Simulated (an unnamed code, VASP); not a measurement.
K3BaF5: VASP beside the unnamed code

```xyz
9
Lattice="8.0380 0.0000 0.0000 -4.0190 6.9611 0.0000 0.0000 0.0000 3.5229" Properties=species:S:1:pos:R:3 pbc="T T T"
K     3.8794    0.0000    1.7615
K     2.0793    3.6014    1.7615
K    -1.9397    3.3597    1.7615
Ba    0.0000    0.0000    1.7615
F     1.8386    0.0000    0.0000
F    -0.9193    1.5923    0.0000
F     4.0190    2.3204    0.0000
F     0.0000    4.6407    0.0000
F     3.0997    5.3688    0.0000
```

Change from the starting cell: species swapped into the Lu3Ga5Ni type (P-62m, No. 189).

Alike in both runs: functional PBE; k mesh 6 × 6 × 6; occupations gaussian, width 0.02 eV; no spin polarisation.

The unnamed code relaxed the structure, and its values are those at the end. VASP's run is a single point on that final structure, the one shown.

|  | VASP | unnamed code |
| --- | --- | --- |
| version | VASP 6.6.1 | unnamed code |
| potentials or method | VASP PAW PBE potentials, release 64 (K_sv, Ba_sv, F) | scalar-relativistic, plane waves, PAW |
| plane-wave cutoff (eV) | 520 | 420 |
| valence electrons in the cell | 72 | 72 |

|  | VASP | unnamed code | unnamed code less VASP |
| --- | --- | --- | --- |
| gap on the k mesh at the Fermi level (eV) | 4.15 | 4.18 | +0.032 |
| least direct gap on the mesh (eV) | 4.15 | 4.18 | +0.032 |
| pressure (GPa) | 0.4 | 0.0 | -0.44 |
| rms of the force components (eV/Å) | 0.054 | 0.001 | -0.0537 |

With one functional, cell and mesh, what is left measures potentials, basis and numerics.

Neither program's run includes spin-orbit coupling.

Time and hardware:

|  | VASP | unnamed code |
| --- | --- | --- |
| wall time | not given | 57 s |
| run on | 1 core | 1 thread |
| processor | Intel Xeon 6975P-C (Granite Rapids) | Intel Xeon 6975P-C (Granite Rapids) |
| launch command | `mpirun -np 1 vasp_std > vasp.out` | `dft run input.yaml --threads 1 --pin off --max-ram 2560MiB --backend cpu --events-out ev --progress --plain --runs-dir out` |

Each run was timed once on a shared host, so it is rough. The unnamed code's time covers its whole relaxation, of 6 steps. The unnamed code was a development build. These times show the scale of the cost.
